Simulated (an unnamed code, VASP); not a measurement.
**BaF2: VASP beside the unnamed code**

```
CELL_PARAMETERS angstrom
3.06890 3.06890 0.00000
-3.06890 3.06890 0.00000
0.00000 3.06890 3.06890
ATOMIC_POSITIONS crystal
Ba 0.00000 0.00000 0.00000
F 0.25000 0.75000 0.50000
F 0.75000 0.25000 0.50000
```

Alike in both runs: functional PBEsol; k mesh 10 × 10 × 10; occupations fermi-dirac, width 0.1 eV; no spin polarisation.

The unnamed code relaxed the structure, and its values are those at the end. VASP's run is a single point on that final structure, the one shown.

|  | VASP | unnamed code |
| --- | --- | --- |
| version | VASP 6.6.1 | unnamed code |
| potentials or method | VASP PAW PBE potentials, release 64 (Ba_sv, F_h) | PAW with the unnamed code's default frozen-core files, scalar-relativistic |
| plane-wave cutoff (eV) | 1350 | 420 |
| valence electrons in the cell | 24 | 24 |

VASP gave:

| Quantity | Value |
| --- | --- |
| pressure (GPa) | 1.2 |

Problem. What did the unnamed code give for the same quantities?

Solution. Pressure (GPa): 0.0.

VASP's potentials were made for PBE, not for PBEsol. With one functional, cell and mesh, what is left measures potentials, basis and numerics.

Spin-orbit coupling is off throughout.

Time and hardware:

- unnamed code: 10 s of wall time on 1 thread of an Intel Xeon Platinum 8488C (Sapphire Rapids), started by `dft run input.yaml --threads 1 --pin off --max-ram 3072MiB --backend cpu --events-out ev --progress --plain --runs-dir out`.

Each time is that of a single run on a shared host, so it is rough. The unnamed code's time covers its whole relaxation, of 7 steps. The unnamed code was a development build.
